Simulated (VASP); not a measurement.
WSO: single point with HSE06

The system is WSO, a slab with vacuum.

```
W O S
1.0
     2.99207    0.00748    0.00000
    -1.48956    2.58747    0.00000
     0.00000    0.00000   30.21242
W O S
1 1 1
Direct
  0.33307 0.66667 0.30307
  0.66692 0.33333 0.34127
  0.66668 0.33333 0.24934
```

This cell differs from its parent crystal: shear xy strain +0.5%.

```
Program                            : VASP 6.6.1
Task                               : single point
Functional                         : HSE06
Potentials or basis                : VASP PAW PBE potentials, release 64 (W_sv, O, S)
Cutoff                             : 520 eV
k mesh                             : 6 × 6 × 1
Occupations                        : gaussian, width 0.01 eV
Spin                               : no spin polarisation
Dipole correction                  : yes
Grid for exact exchange (PRECFOCK) : Normal
Further INCAR settings             : ALGO = Normal; EDIFF = 1e-07; NBANDS = 20
Share of exact exchange            : 0.25
Screening parameter                : 0.2079 1/Å
```

```json
{
 "Largest force": "0.289 eV/Å",
 "Band gap on the k mesh": "2.13 eV (least direct gap 3.13 eV)"
}
```

Forces on the atoms (eV/Å):
```
W    0.002  0.000 -0.108
O    0.000  0.000 -0.181
S   -0.002  0.000  0.289
```

Levels at points of the mesh, in eV from the valence-band top:
```tsv
k point	band 9	band 10	band 11	band 12	band 13	band 14	band 15	band 16	band 17	band 18
(0.00, 0.00, 0.00)	-5.98	-4.05	-2.55	-2.50	0.00	3.13	3.19	3.72	3.76	4.56
(0.50, 0.00, 0.00)	-6.10	-5.90	-3.55	-2.67	-1.60	3.33	3.80	4.52	5.77	7.19
(0.00, 0.50, 0.00)	-6.10	-5.92	-3.54	-2.70	-1.59	3.33	3.80	4.52	5.76	7.19
(0.50, 0.50, 0.00)	-6.10	-5.95	-3.53	-2.74	-1.57	3.33	3.81	4.51	5.75	7.20
```

It took 58 min on 2 MPI ranks on AMD EPYC 7R13 Processor (Zen 3), with other jobs on the host, peak memory 0.56 GiB a rank.

Caveat: the cell differs from its parent crystal (shear xy strain +0.5%); the PAW data sets were made with another functional, which shifts forces and pressure a little; spin-orbit coupling is left out, which moves the levels of the heavy elements.
